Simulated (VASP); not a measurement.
Runs of VASP 6.6.1 on SnO2. The structure is that of space group P-3m1 (No. 164), or close to it. The cells are those of the table. 

```tsv
level	potentials or basis	cell	smearing	gap on the mesh (eV)	largest force (eV/Å)
r2SCAN	VASP PAW PBE potentials, release 64 (Sn_d, O)	a = 3.189, b = 3.189, c = 28.534 Å, angles 90.0, 90.0, 120.0°, 3 atoms	gaussian 0.01 eV	3.43	0.09
LDA	VASP PAW LDA potentials, release 64 (Sn_d, O)	a = 3.171, b = 3.171, c = 28.534 Å, angles 90.0, 90.0, 120.0°, 3 atoms	fermi-dirac 0.02 eV	(b)	0.07
r2SCAN	VASP PAW PBE potentials, release 64 (Sn_d, O)	a = 3.189, b = 3.189, c = 28.534 Å, angles 90.0, 90.0, 120.0°, 3 atoms	fermi-dirac 0.02 eV	3.43	0.09
LDA	VASP PAW LDA potentials, release 64 (Sn_d, O)	a = 3.189, b = 3.189, c = 28.534 Å, angles 90.0, 90.0, 120.0°, 3 atoms	gaussian 0.01 eV	2.75	0.07
PBE	VASP PAW PBE potentials, release 64 (Sn_d, O)	a = 3.189, b = 3.189, c = 28.534 Å, angles 90.0, 90.0, 120.0°, 3 atoms	fermi-dirac 0.02 eV	(a)	0.59
PBEsol	VASP PAW PBE potentials, release 64 (Sn_d, O)	a = 3.192, b = 3.192, c = 28.534 Å, angles 90.0, 90.0, 120.0°, 3 atoms	fermi-dirac 0.02 eV	2.77	0.05
PBE	VASP PAW PBE potentials, release 64 (Sn_d, O)	a = 3.227, b = 3.227, c = 28.534 Å, angles 90.0, 90.0, 120.0°, 3 atoms	fermi-dirac 0.02 eV	2.59	0.05
```

Alike in all rows: task single point; no spin polarisation; k mesh 12 × 12 × 1; cutoff (eV) 520.

Q: Fill in the values left out.

A: (a) 2.85; (b) 2.87.

Caveats: spin-orbit coupling is left out, which moves the levels of the heavy elements; the PAW data sets were made with another functional, which shifts forces and pressure a little (some runs).

A k mesh can miss the band edges, and the runs leave out spin-orbit coupling on Sn.

Wall time of the runs with 3 atoms in the input: LDA single point (2 runs), 59 to 63 s each; PBEsol single point, 72 s; PBE single point (2 runs), 78 to 81 s each; r2SCAN single point (2 runs), 4.2 min each. They ran on one MPI rank of Intel Xeon 6975P-C (Granite Rapids). Launch command: `mpirun -np 1 vasp_std > vasp.out`. This isn't a like-for-like benchmark. The hosts were shared with other jobs, which can slow a run.
